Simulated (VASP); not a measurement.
Wanted: the native input for a VASP 6.6.1 run.

- Task: single point
- Functional: PBE
- Dispersion: D3(BJ)
- Potentials or basis: VASP PAW PBE potentials, release 64 (Pb_d, F)
- Cutoff: 520 eV
- k mesh: 8 × 8 × 8
- Occupations: gaussian, width 0.05 eV
- Spin: no spin polarisation
- Dipole correction: no
- Further INCAR settings: ALGO = Normal; EDIFF = 1e-06; NBANDS = 21

The structure of PbF2 lies in POSCAR:

```
PbF2
1.0
    0.0000000000      3.0589455000      2.9698500000
    3.0589455000      0.0000000000      2.9698500000
    3.0589455000      3.0589455000      0.0000000000
Pb F
1 2
Direct
    0.0000000000      0.0000000000      0.0000000000
    0.2500000000      0.2500000000      0.2500000000
    0.7500000000      0.7500000000      0.7500000000
```

This cell differs from its parent crystal: strain +0.030 along x and y, +0.000 along z.

The input as run:

INCAR

```
PREC = Accurate
ENCUT = 520
EDIFF = 1E-6
ISMEAR = 0
SIGMA = 0.05
LREAL = False
LASPH = True
NELM = 100
ALGO = Normal
ISIF = 2
LWAVE = False
LCHARG = False
GGA = PE
IVDW = 12
NBANDS = 21
```

KPOINTS

```
regular mesh
0
Gamma
  8 8 8
```

Potentials or basis: VASP PAW PBE potentials, release 64 (Pb_d, F).

The run is started by

```bash
$ cat potpaw_PBE.64/Pb_d/POTCAR potpaw_PBE.64/F/POTCAR > POTCAR
$ mpirun -np 1 vasp_std > vasp.out
```

Results of the run:

```json
{"Pressure": "-3.2 GPa", "Band gap on the k mesh": "4.31 eV (least direct gap 4.53 eV)", "Dispersion energy per atom": "-0.144 eV"}
```

Caveat: the cell differs from its parent crystal (strain +0.030 along x and y, +0.000 along z); the cell stands under tension; spin-orbit coupling is left out, which moves the levels of the heavy elements.

It took 21 s on 1 thread of Intel(R) Xeon(R) 6975P-C (Granite Rapids), with other jobs on the host, peak memory 0.22 GiB.
